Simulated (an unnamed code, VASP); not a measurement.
# One calculation of ReAsPt5, two programs

```
Pt As Re
1.0
     3.96636    0.00000    0.00000
     0.00000    3.96636    0.00000
     0.00000    0.00000    7.15606
Pt As Re
5 1 1
Direct
  0.00000 0.50000 0.27938
  0.50000 0.00000 0.27938
  0.00000 0.50000 0.72062
  0.50000 0.00000 0.72062
  0.00000 0.00000 0.00000
  0.00000 0.00000 0.50000
  0.50000 0.50000 0.00000
```

Alike in both runs: task single point; functional r2SCAN; k mesh 7 × 7 × 4; occupations gaussian, width 0.0116 eV; no spin polarisation.

```csv
,VASP,unnamed code
version,VASP 6.6.1,unnamed code
potentials or method,"VASP PAW PBE potentials, release 64 (Pt, As, Re)",PAW plane waves
plane-wave cutoff (eV),660,500
valence electrons in the cell,62,120
```

```csv
,VASP,unnamed code,unnamed code less VASP
pressure (GPa),-2.9,-3.3,-0.44
"traceless stress, the component that is largest in VASP (GPa)",2.74,2.72,-0.026
rms of the force components (eV/Å),0.296,0.299,+0.0030
```

VASP's potentials were made for PBE, not for r2SCAN. Atom by atom the forces differ by 0.003 eV/Å (rms over components). With one functional, cell and mesh, what is left measures potentials, basis and numerics. VASP's potentials hold 62 valence electrons a cell and the unnamed code's 120, so a difference there can come from the potentials and not from the codes.

Spin-orbit coupling is off throughout.

How long it took:

- unnamed code: 102 s of wall time on 1 thread of an Arm Neoverse V2, started by `dft run input.yaml --threads 1 --pin off --max-ram 2560MiB --backend cpu --events-out ev --progress --plain --runs-dir out`.

Each time is that of a single run on a shared host, so it is rough. A time includes anything else that the run computed. The unnamed code was a development build. These times show the scale of the cost.
